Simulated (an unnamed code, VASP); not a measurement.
## HfB2: VASP beside the unnamed code

```
Hf B
1.0
     3.14333    0.00000    0.00000
    -1.57167    2.72220    0.00000
     0.00000    0.00000    3.47265
Hf B
1 2
Direct
  0.00000 0.00000 0.00000
  0.33333 0.66667 0.50000
  0.66667 0.33333 0.50000
```

Alike in both runs: task single point; functional PBE-based screened hybrid with a share of 0.25 of exact exchange and HFSCREEN = 0.1; k mesh 6 × 6 × 6; occupations gaussian, width 0.05 eV; no spin polarisation.

```csv
,VASP,unnamed code
version,VASP 6.6.1,unnamed code
potentials or method,"VASP PAW PBE potentials, release 64 (Hf_pv, B)","scalar-relativistic, plane waves, PAW"
plane-wave cutoff (eV),520,420
valence electrons in the cell,16,32
```

|  | VASP | unnamed code | unnamed code less VASP |
| --- | --- | --- | --- |
| gap on the k mesh at the Fermi level (eV) | none | none | - |
| pressure (GPa) | -3.4 | -1.1 | +2.28 |
| traceless stress, the component that is largest in VASP (GPa) | -1.26 | -1.06 | +0.205 |

VASP's potentials were made for PBE, not for PBE-based screened hybrid. A gap of «none» marks a metal or a gap that the smearing closes. The functional is the same, so the differences come from potentials, cutoffs and numerics. VASP's potentials hold 16 valence electrons a cell and the unnamed code's 32, so a difference there can come from the potentials and not from the codes. The unnamed code's warnings: filled band counts differ across k points, stress exchange threshold loose, stress scf threshold loose.

The k mesh is coarse, so the values compare programs but aren't converged. Neither program's run includes spin-orbit coupling.

Run times:

- unnamed code: 15 s of wall time on 4 threads of an Arm Neoverse V1, started by `dft run input.yaml --threads 4 --pin off --max-ram 8192MiB --backend cpu --events-out ev --progress --plain --runs-dir out`.

Each run was timed once on a shared host, so it is rough. A time includes anything else that the run computed. The unnamed code was a development build.
